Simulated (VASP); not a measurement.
Wanted: the native input for a VASP 6.6.1 run.

```
Task                   : single point
Functional             : PBE
Dispersion             : D3(BJ)
Potentials or basis    : VASP PAW PBE potentials, release 64 (Ta_pv, S)
Cutoff                 : 400 eV
k mesh                 : 15 × 15 × 1
Occupations            : gaussian, width 0.1 eV
Spin                   : no spin polarisation
Dipole correction      : yes
Further INCAR settings : ALGO = Normal; EDIFF = 1e-06; NBANDS = 18; NELMDL = -8
```

The structure of TaS2 lies in POSCAR:

```
TaS2
1.0
    3.3122894114      0.0000000000      0.0000000000
   -1.6561447057      2.8685267749      0.0000000000
    0.0000000000      0.0000000000     32.0000000000
Ta S
1 2
Direct
    0.0000000000      0.0000000000      0.5000000000
    0.3333333333      0.6666666667      0.5489533085
    0.3333333333      0.6666666667      0.4510466915
```

The input as run:

INCAR

```
ALGO = Normal
DIPOL = 0.5 0.5 0.500
EDIFF = 1E-6
ENCUT = 400
GGA = PE
GGA_COMPAT = False
IDIPOL = 3
ISIF = 2
ISMEAR = 0
IVDW = 12
LASPH = True
LCHARG = False
LDIPOL = True
LREAL = False
LWAVE = False
NBANDS = 18
NELM = 120
NELMDL = -8
PREC = Accurate
SIGMA = 0.1
```

KPOINTS

```
k-points
0
Gamma
  15 15 1
```

Potentials or basis: VASP PAW PBE potentials, release 64 (Ta_pv, S).

Command:

```console
$ cat potpaw_PBE.64/Ta_pv/POTCAR potpaw_PBE.64/S/POTCAR > POTCAR
$ mpirun -np 1 vasp_std > vasp.out
```

It gave:

* Largest force: 0.008 eV/Å
* Band gap on the k mesh: zero (an odd number of electrons rules out a gap without spin polarisation)
* Dispersion energy per atom: -0.288 eV

Caveat: spin-orbit coupling is left out, which moves the levels of the heavy elements; an odd number of electrons without spin polarisation forces a metal; a magnetic or distorted state may lie lower.

Wall time 3.7 min on 1 thread of Intel(R) Xeon(R) Processor (Emerald Rapids) (shared host), peak memory 0.38 GiB.
